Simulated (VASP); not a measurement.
HfO2, 3 atoms in the cell. Symmetry: Fm-3m, No. 225, cubic system. Conventional cell: a = 5.115 Å, b = 5.115 Å, c = 5.115 Å, α = 90.00°, β = 90.00°, γ = 90.00°. Within 2.9 Å of Hf (site symmetry m-3m) lie 8 O at 2.21 Å. Within 2.9 Å of O (site symmetry -43m) lie 4 Hf at 2.21 Å and 6 O at 2.56 Å. 

* Program: VASP 6.6.1
* Task: single point
* Functional: r2SCAN
* Dispersion: rVV10
* Potentials or basis: VASP PAW PBE potentials, release 64 (Hf_pv, O)
* Cutoff: 660 eV
* k mesh: 6 × 6 × 6
* Occupations: gaussian, width 0.1 eV
* Spin: no spin polarisation
* Dipole correction: no
* Further INCAR settings: ALGO = Normal; EDIFF = 1e-06; NBANDS = 18

Potentials or basis: VASP PAW PBE potentials, release 64 (Hf_pv, O).

Command:

```bash
$ cat potpaw_PBE.64/Hf_pv/POTCAR potpaw_PBE.64/O/POTCAR > POTCAR
$ cp INCAR.step1 INCAR
$ mpirun -np 1 vasp_std > vasp.out
$ cp INCAR.step2 INCAR
$ mpirun -np 1 vasp_std > vasp.out
```

Hardware: 1 thread of Intel Xeon 8481C, on a shared host.

How long does it take, and how much memory?

Run time: 3.4 min on 1 thread of Intel Xeon 8481C, on a shared host, peak memory 0.28 GiB. Counts: k points 16.
